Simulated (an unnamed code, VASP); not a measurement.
## One calculation of Sc2GaN3, two programs

INCAR

```
SYSTEM = Sc2GaN3
PREC = Accurate
ENCUT = 520
EDIFF = 1E-7
ISMEAR = 0
SIGMA = 0.1
LREAL = .FALSE.
LASPH = .TRUE.
NELM = 150
ALGO = Normal
ISIF = 2
LWAVE = .FALSE.
LCHARG = .FALSE.
ISPIN = 2
MAGMOM = 0 0 0 1 1 1
LORBIT = 11
LMAXMIX = 4
GGA = PE
NBANDS = 38
```

KPOINTS

```
regular mesh
0
G
  6 6 6
  0 0 0
```

Contents of POSCAR:

```
Sc2GaN3
1.0
    2.8310142184      1.6344868211      2.8190634780
   -2.8310142184      1.6344868211      2.8190634780
    0.0000000000     -3.2689736422      2.8190634780
Sc Ga N
2 1 3
Direct
    0.1903080323      0.1903080323      0.1903080323
    0.8096919677      0.8096919677      0.8096919677
    0.5000000000      0.5000000000      0.5000000000
    0.0000000000      0.5000000000      0.5000000000
    0.5000000000      0.5000000000      0.0000000000
    0.5000000000      0.0000000000      0.5000000000
```

Input for the unnamed code:

```yaml
crystal:
  lattice:
    - [2.8310142184, 1.6344868211, 2.819063478]
    - [-2.8310142184, 1.6344868211, 2.819063478]
    - [0.0, -3.2689736422, 2.819063478]
  atoms:
    - { symbol: Sc, position: [0.1903080323, 0.1903080323, 0.1903080323] }
    - { symbol: Sc, position: [0.8096919677, 0.8096919677, 0.8096919677] }
    - { symbol: Ga, position: [0.5, 0.5, 0.5] }
    - { symbol: "N", position: [0.0, 0.5, 0.5], spin: 1.0 }
    - { symbol: "N", position: [0.5, 0.5, 0.0], spin: 1.0 }
    - { symbol: "N", position: [0.5, 0.0, 0.5], spin: 1.0 }
basis:
  ecutwfc: 420
kpoints:
  mp_grid: { grid: [6, 6, 6] }
hamiltonian:
  xc: pbe
scf:
  occupations: { method: gaussian, width: 0.1 }
  lower_state_search: "off"
output:
  forces: true
  stress: true
  eigenvalues: true
  populations: true
magnetization:
  spin_polarized: true
```

Change from the starting cell: species swapped into the Eu2Al3Ag type (R-3m, No. 166).

Alike in both runs: task single point; functional PBE; k mesh 6 × 6 × 6; occupations gaussian, width 0.1 eV; collinear spin.

|  | VASP | unnamed code |
| --- | --- | --- |
| version | VASP 6.6.1 | unnamed code |
| potentials or method | VASP PAW PBE potentials, release 64 (Sc_sv, Ga_d, N) | scalar-relativistic, plane waves, PAW |
| plane-wave cutoff (eV) | 520 | 420 |
| valence electrons in the cell | 50 | 50 |

VASP gave:

| Quantity | Value |
| --- | --- |
| gap on the k mesh at the Fermi level (eV) | none |
| pressure (GPa) | 0.9 |
| traceless stress, the component that is largest in VASP (GPa) | 0.04 |
| rms of the force components (eV/Å) | 0.044 |
| net moment per atom (μB) | 0.00 |

Task: Which values does the unnamed code return?

Result: gap on the k mesh at the Fermi level (eV): none; pressure (GPa): 0.2; traceless stress, the component that is largest in VASP (GPa): -0.14; rms of the force components (eV/Å): 0.001; net moment per atom (μB): 0.00.

Atom by atom the forces differ by 0.043 eV/Å (rms over components). A gap of «none» marks a metal or a gap that the smearing closes. With one functional, cell and mesh, what is left measures potentials, basis and numerics. The unnamed code's warnings: seeded moment not kept.

Time and hardware:

- unnamed code: 17 s of wall time on 1 thread of an Arm Neoverse V2, started by `dft run input.yaml --threads 1 --pin off --max-ram 2560MiB --backend cpu --events-out ev --progress --plain --runs-dir out`.

Each run was timed once on a shared host, so it is rough. A time includes anything else that the run computed. The unnamed code was a development build.
